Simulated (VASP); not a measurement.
Hf2Si, 6 atoms in the cell. The structure is tetragonal, space group I4/mcm (No. 140). The conventional cell has a = 6.185 Å, b = 6.185 Å, c = 5.143 Å, α = 90.00°, β = 90.00°, γ = 90.00°. Hf (site symmetry m2m) has 4 Si at 2.66 Å and 11 Hf at 2.74 to 3.30 Å within 3.5 Å. Within 3.4 Å of Si (site symmetry 422) lie 2 Si at 2.57 Å and 8 Hf at 2.66 Å. 

```yaml
Program: VASP 6.6.1
Task: single point
Functional: PBEsol
Potentials_or_basis: VASP PAW PBE potentials, release 64 (Hf_pv, Si)
Cutoff: 500 eV
k_mesh: 12 × 12 × 12
Occupations: methfessel-paxton, width 0.15 eV
Spin: no spin polarisation
Dipole_correction: no
Further_INCAR_settings: ALGO = Normal; EDIFF = 1e-06; NBANDS = 33
```

Potentials or basis: VASP PAW PBE potentials, release 64 (Hf_pv, Si).

Launch:

```bash
$ cat potpaw_PBE.64/Hf_pv/POTCAR potpaw_PBE.64/Si/POTCAR > POTCAR
$ mpirun -np 1 vasp_std > vasp.out
```

Hardware: 1 thread of Oxide Virtual Turin-like Processor, with other jobs on the host.

Q: How long does it take, and how much memory?

A: Wall time 14 min on 1 thread of Oxide Virtual Turin-like Processor, on a shared host, peak memory 0.48 GiB. Counts: scf iterations 14, k points 163.
